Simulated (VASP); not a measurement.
A run of VASP 6.6.1 is set up as follows.

Contents of INCAR:

```
PREC = Accurate
ENCUT = 500
EDIFF = 1E-6
ISMEAR = 0
SIGMA = 0.15
LREAL = False
LASPH = True
NELM = 120
ALGO = Normal
ISIF = 2
LWAVE = False
LCHARG = True
GGA = PS
LELF = True
LVHAR = True
NBANDS = 11
GGA_COMPAT = False
```

KPOINTS

```
Automatic mesh
0
Gamma
  14 14 14
```

File POSCAR:

```
Sr
1.0
   -2.4250000000      2.4250000000      2.5220000000
    2.4250000000     -2.4250000000      2.5220000000
    2.4250000000      2.4250000000     -2.5220000000
Sr
1
Direct
    0.0000000000      0.0000000000      0.0000000000
```

Potentials or basis: VASP PAW PBE potentials, release 64 (Sr_sv).

The run is started by

```sh
$ cat potpaw_PBE.64/Sr_sv/POTCAR > POTCAR
$ mpirun -np 1 vasp_std > vasp.out
```

(1) What does it give for the band gap on the k mesh?

(2) What does it give for the pressure?

Results:

(1) zero (bands 5 and 6 overlap by 0.22 eV).

(2) -1.4 GPa.

Caveat: the cell differs from its parent crystal (strain +0.000 along x and y, +0.040 along z); the PAW data sets were made with another functional, which shifts forces and pressure a little.

The PBEsol single point behind this needed 53 s on one MPI rank of Intel Xeon (Emerald Rapids). The host was shared with other jobs.
